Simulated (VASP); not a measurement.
# GaN (P1) in VASP: single point with PBE

Aim: the single point of GaN with PBE.

Everything below comes from runs of VASP 6.6.1. Logs are shortened: lines on timing, memory, paths and dates and some standing lists are left out, and cuts for length are marked.

## 1. The cell of the first run

The typed cell holds 4 atoms: a = 3.218 Å, b = 3.218 Å, c = 5.243 Å, α = 90.00°, β = 90.00°, γ = 120.00°.

## 2. Single point, PBE (atoms moved at random)

Contents of INCAR:

```
SYSTEM = GaN
PREC = Accurate
ENCUT = 520
EDIFF = 1E-6
ISMEAR = 0
SIGMA = 0.05
LREAL = .False.
LASPH = .True.
NELM = 80
ALGO = Normal
ISIF = 2
LWAVE = .False.
LCHARG = .True.
GGA = PE
LELF = .True.
LVHAR = .True.
NBANDS = 26
```

Contents of KPOINTS:

```
regular mesh
0
Gamma
  12 12 6
  0 0 0
```

Contents of POSCAR:

```
GaN
1.0
    3.2184289164      0.0000000000      0.0000000000
   -1.6092144582      2.7872412019      0.0000000000
    0.0000000000      0.0000000000      5.2430304702
Ga N
2 2
Direct
    0.2847695141      0.5846918740      1.0292420149
    0.7400764710      0.4450823484      0.4732727737
    0.2514946358      0.6976731595      0.3963618082
    0.7236593790      0.2725526180      0.8511234032
```

Potentials or basis: VASP PAW PBE potentials, release 64 (Ga_d, N).

Launch:

```sh
> cat potpaw_PBE.64/Ga_d/POTCAR potpaw_PBE.64/N/POTCAR > POTCAR
> mpirun -np 1 vasp_std > vasp.out
```

OUTCAR:

```text
SYSTEM = GaN
   PREC = Accurate
   ENCUT = 520
   EDIFF = 1E-6
   ISMEAR = 0
   LREAL = .False.
   LASPH = .True.
   NELM = 80
   ISIF = 2
   GGA = PE

 ion  position               nearest neighbor table
   1  0.285  0.585  0.029-   4 1.82   3 1.97   4 2.15   4 2.30   2 2.81   2 2.90
   2  0.740  0.445  0.473-   3 1.48   4 2.05   3 2.14   3 2.15   1 2.81   1 2.90
   3  0.251  0.698  0.396-   2 1.48   1 1.97   2 2.14   2 2.15
   4  0.724  0.273  0.851-   1 1.82   2 2.05   1 2.15   1 2.30

  LATTYP: Found a hexagonal cell.
 ALAT       =     3.2184289164
 C/A-ratio  =     1.6290651763

  Lattice vectors:

 A1 = (   3.2184289164,   0.0000000000,   0.0000000000)
 A2 = (  -1.6092144582,   2.7872412019,   0.0000000000)
 A3 = (   0.0000000000,   0.0000000000,   5.2430304702)

Analysis of symmetry for initial positions (statically):
=====================================================================
 Subroutine PRICEL returns:
 Original cell was already a primitive cell.

 Routine SETGRP: Setting up the symmetry group for a
 hexagonal supercell.

 Subroutine GETGRP returns: Found  1 space group operations
 (whereof  1 operations were pure point group operations)
 out of a pool of 24 trial point group operations.

The static configuration has the point symmetry C_1 .

Analysis of symmetry for dynamics (positions and initial velocities):
=====================================================================
 Subroutine PRICEL returns:
 Original cell was already a primitive cell.

 Routine SETGRP: Setting up the symmetry group for a
 hexagonal supercell.

 Subroutine GETGRP returns: Found  1 space group operations
 (whereof  1 operations were pure point group operations)
 out of a pool of 24 trial point group operations.

The dynamic configuration has the point symmetry C_1 .

 Subroutine INISYM returns: Found  1 space group operations
 (whereof  1 operations are pure point group operations),
 and found     1 'primitive' translations

----------------------------------------------------------------------------------------

                                     Primitive cell

  volume of cell :      47.0328

  direct lattice vectors                    reciprocal lattice vectors
     3.218428916  0.000000000  0.000000000     0.310710606  0.179388852  0.000000000
    -1.609214458  2.787241202  0.000000000     0.000000000  0.358777704  0.000000000
     0.000000000  0.000000000  5.243030470     0.000000000  0.000000000  0.190729389

  length of vectors
     3.218428916  3.218428916  5.243030470     0.358777704  0.358777704  0.190729389

  position of ions in fractional coordinates (direct lattice)
     0.284769514  0.584691874  0.029242015
     0.740076471  0.445082348  0.473272774
     0.251494636  0.697673159  0.396361808
     0.723659379  0.272552618  0.851123403

  ion indices of the primitive-cell ions
   primitive index   ion index
                 1           1
                 2           2
                 3           3
                 4           4

----------------------------------------------------------------------------------------

 KPOINTS: regular mesh

Automatic generation of k-mesh.
 Grid dimensions read from file:
 generate k-points for:   12   12    6

 Generating k-lattice:

  Cartesian coordinates                     Fractional coordinates (reciprocal lattice)
     0.025892551  0.014949071  0.000000000     0.083333333 -0.000000000  0.000000000
     0.000000000  0.029898142  0.000000000     0.000000000  0.083333333  0.000000000
     0.000000000  0.000000000  0.031788232     0.000000000  0.000000000  0.166666667

  Length of vectors
     0.029898142  0.029898142  0.031788232

  Shift w.r.t. Gamma in fractional coordinates (k-lattice)
     0.000000000  0.000000000  0.000000000

 Subroutine IBZKPT returns following result:
 ===========================================

 Found    436 irreducible k-points:

 Following reciprocal coordinates:
            Coordinates               Weight
  0.000000  0.000000  0.000000      1.000000
  0.083333  0.000000  0.000000      2.000000
  0.000000  0.083333  0.000000      2.000000
 -0.083333  0.083333  0.000000      2.000000
  0.166667  0.000000  0.000000      2.000000
  0.000000  0.166667  0.000000      2.000000
[... 16 lines left out ...]
  0.166667  0.083333  0.000000      2.000000
 -0.083333  0.250000  0.000000      2.000000
 [... further k-points ...]
   k-points           NKPTS =    436   k-points in BZ     NKDIM =    436   number of bands    NBANDS=     26
   number of dos      NEDOS =    301   number of ions     NIONS =      4
   total plane-waves  NPLWV =  23040
   dimension x,y,z NGX =    24 NGY =   24 NGZ =   40
   dimension x,y,z NGXF=    48 NGYF=   48 NGZF=   80
   ions per type =               2   2
   NGX,Y,Z   is equivalent  to a cutoff of  12.40, 12.40, 12.68 a.u.
   NGXF,Y,Z  is equivalent  to a cutoff of  24.79, 24.79, 25.37 a.u.
 SYSTEM =  GaN
   PREC   = accura    normal or accurate (medium, high low for compatibility)
   ISTART =      0    job   : 0-new  1-cont  2-samecut
   ICHARG =      2    charge: 1-file 2-atom 10-const
   ISPIN  =      1    spin polarized calculation?
   LNONCOLLINEAR =      F non collinear calculations
   LSORBIT =      F    spin-orbit coupling
   LASPH  =      T    aspherical Exc in radial PAW
   ENCUT  =  520.0 eV  38.22 Ry    6.18 a.u.   5.98  5.98  9.75*2*pi/ulx,y,z
   NELM   =     80;   NELMIN=  2; NELMDL= -5     # of ELM steps
   EDIFF  = 0.1E-05   stopping-criterion for ELM
   LREAL  =      F    real-space projection
   EDIFFG = 0.1E-04   stopping-criterion for IOM
   NSW    =      0    number of steps for IOM
   IBRION =     -1    ionic relax: 0-MD 1-quasi-New 2-CG
   NFREE  =      0    steps in history (QN), initial steepest desc. (CG)
   ISIF   =      2    stress and relaxation
   ISYM   =      2    0-nonsym 1-usesym 2-fastsym
   POTIM  = 0.5000    time-step for ionic-motion
   TEBEG  =    0.0;   TEEND  =   0.0 temperature during run
   PSTRESS=    0.0 pullay stress
   NELECT =      36.0000    total number of electrons
   NUPDOWN=      -1.0000    fix difference up-down
   EMIN   =  10.00;   EMAX   =-10.00  energy-range for DOS
   EFERMI =   0.00;   METHOD = LEGACY
   ISMEAR =     0;   SIGMA  =   0.05  broadening in eV -4-tet -1-fermi 0-gaus
   EFERMI_NEDOS =   21; number of points for ismear=-14 and -15
   IALGO  =     38    algorithm
   IMIX   =      4    mixing-type and parameters
     AMIX     =   0.40;   BMIX     =  1.00
     AMIX_MAG =   1.60;   BMIX_MAG =  1.00
  volume/ion in A,a.u.               =      11.76        79.35
  Fermi-wavevector in a.u.,A,eV,Ry     =   1.497529  2.829920 30.512351  2.242595
  Thomas-Fermi vector in A             =   2.609406
   LORBIT       =      0    0 simple, 1 ext, 2 COOP (PROOUT), +10 PAW based schemes
   GGA     = PE    functional components
   LHFCALC =     F    Hartree Fock is set to
   AEXX    =    0.0000 exact exchange contribution
   IVDW    =     0    specifies the selected vdW correction
   LEPSILON=     F    determine dielectric tensor
   LRPA    =     F    only Hartree local field effects (RPA)
 non-spin polarized calculation
 Gauss-broadening in eV      SIGMA  =   0.05
  energy-cutoff  :      520.00
  volume of cell :       47.03
 maximum number of plane-waves:      1290
   NGX = 11   NGY = 11   NGZ = 19

 number of electron      36.0000006 magnetization

 Free energy of the ion-electron system (eV)
  ---------------------------------------------------
  ext. energy  EPLUGINS =         0.00000000
  ---------------------------------------------------
  free energy    TOTEN  =       -20.00191040 eV

  energy without entropy =      -20.00191040  energy(sigma->0) =      -20.00191040

 E-fermi :   6.0310     XC(G=0): -11.5345

 val. band max:        5.8375078912   @ k =   0.0000   0.0000   0.5000
 cond. band min:       6.2620590109   @ k =   0.0000   0.0000   0.0000
 fundamental gap:      0.4245511196
 Fermi energy:         6.0310169985

 k-point     1 :       0.0000    0.0000    0.0000
  band No.  band energies     occupation
      1     -12.6793      2.00000
      2      -9.7488      2.00000
      3      -9.3466      2.00000
      4      -9.2110      2.00000
      5      -9.0461      2.00000
      6      -8.9067      2.00000
[... 18 lines left out ...]
     25      16.9007      0.00000
     26      18.1492      0.00000

 k-point     2 :       0.0833    0.0000    0.0000
  band No.  band energies     occupation
      1     -12.6319      2.00000
      2      -9.7210      2.00000
      3      -9.3258      2.00000
      4      -9.2052      2.00000
      5      -9.0488      2.00000
      6      -8.9071      2.00000
[... 18 lines left out ...]
     25      16.5618      0.00000
     26      17.6069      0.00000

 k-point     3 :       0.0000    0.0833    0.0000
  band No.  band energies     occupation
      1     -12.6430      2.00000
      2      -9.7241      2.00000
      3      -9.3457      2.00000
      4      -9.1964      2.00000
      5      -9.0386      2.00000
      6      -8.9109      2.00000
[... 18 lines left out ...]
     25      17.0524      0.00000
     26      18.1130      0.00000

 k-point     4 :      -0.0833    0.0833    0.0000
  band No.  band energies     occupation
      1     -12.6408      2.00000
      2      -9.7223      2.00000
      3      -9.3476      2.00000
      4      -9.1999      2.00000
      5      -9.0390      2.00000
      6      -8.9099      2.00000
[... 18 lines left out ...]
     25      16.7387      0.00000
     26      18.0722      0.00000
[... 496 lines left out ...]
      1     -12.5509      2.00000
      2      -9.6720      2.00000
      3      -9.3124      2.00000
      4      -9.1906      2.00000
      5      -9.0399      2.00000
      6      -8.9099      2.00000
[... 18 lines left out ...]
     25      16.4139      0.00000
     26      17.5902      0.00000

 k-point    23 :       0.1667    0.0833    0.0000
  band No.  band energies     occupation
      1     -12.4077      2.00000
      2      -9.6117      2.00000
      3      -9.2399      2.00000
      4      -9.1704      2.00000
      5      -9.0206      2.00000
      6      -8.9063      2.00000
[... 18 lines left out ...]
     25      16.5892      0.00000
     26      17.1485      0.00000

 k-point    24 :      -0.0833    0.2500    0.0000
  band No.  band energies     occupation
      1     -12.4706      2.00000
      2      -9.6206      2.00000
      3      -9.3622      2.00000
      4      -9.1572      2.00000
      5      -8.9970      2.00000
      6      -8.8861      2.00000
[... 18 lines left out ...]
     25      16.8167      0.00000
     26      18.4331      0.00000

 [... further k-points ...]

------------------------ aborting loop because EDIFF is reached ----------------------------------------

  FORCE on cell =-STRESS in cart. coord.  units (eV):
  Direction    XX          YY          ZZ          XY          YZ          ZX
  --------------------------------------------------------------------------------------
  -------------------------------------------------------------------------------------
  Total       17.2865017      4.5778141      1.6719333     12.3207721     -2.5620362     -4.7413258
  in kB      588.8664867    155.9437145     56.9545827    419.7083899    -87.2760318   -161.5137591
  external PRESSURE =     267.2549280 kB  Pullay stress =       0.0000000 kB

 VOLUME and BASIS-vectors are now :
 -----------------------------------------------------------------------------
  energy-cutoff  :      520.00
  volume of cell :       47.03
      direct lattice vectors                 reciprocal lattice vectors
     3.218428916  0.000000000  0.000000000     0.310710606  0.179388852  0.000000000
    -1.609214458  2.787241202  0.000000000     0.000000000  0.358777704  0.000000000
     0.000000000  0.000000000  5.243030470     0.000000000  0.000000000  0.190729389

 POSITION                                       TOTAL-FORCE (eV/Angst)
 -----------------------------------------------------------------------------------
     -0.02438      1.62968      0.15332         1.886766      1.686799     -2.615710
      1.66565      1.24055      2.48138       -15.568965     -9.555891      7.423757
     -0.31329      1.94458      2.07814        16.300588      8.766410     -6.181545
      1.89045      0.75967      4.46247        -2.618390     -0.897318      1.373499
 -----------------------------------------------------------------------------------
    total drift:                               -0.000371     -0.000010     -0.000670

  FREE ENERGIE OF THE ION-ELECTRON SYSTEM (eV)
  ---------------------------------------------------
  free  energy   TOTEN  =       -20.0019103964 eV

  energy  without entropy=      -20.0019103963  energy(sigma->0) =      -20.00191040
```

Wall time 5.8 min (1 thread of Intel Xeon Platinum 8488C (Sapphire Rapids), shared host); peak memory 0.5 GiB.

What came out:

| Property | Result |
| --- | --- |
| Free energy | -20.0019 eV |
| Pressure | 26.7 GPa |
| Largest force | 19.719 eV/Å |
| Band gap on the k mesh | 0.42 eV, indirect (least direct gap 0.56 eV) |

Forces on the atoms (eV/Å):
```
Ga    1.887   1.687  -2.616
Ga  -15.569  -9.556   7.424
N    16.301   8.766  -6.182
N    -2.618  -0.897   1.373
```

Stress tensor (GPa, compression positive):
```
 58.89  41.97 -16.15
 41.97  15.59  -8.73
-16.15  -8.73   5.70
```

Caveat: the cell differs from its parent crystal (atoms moved at random); forces of over 1 eV/Å act on the atoms, so gaps and moduli don't describe the material at rest. A k mesh can miss the band edges.
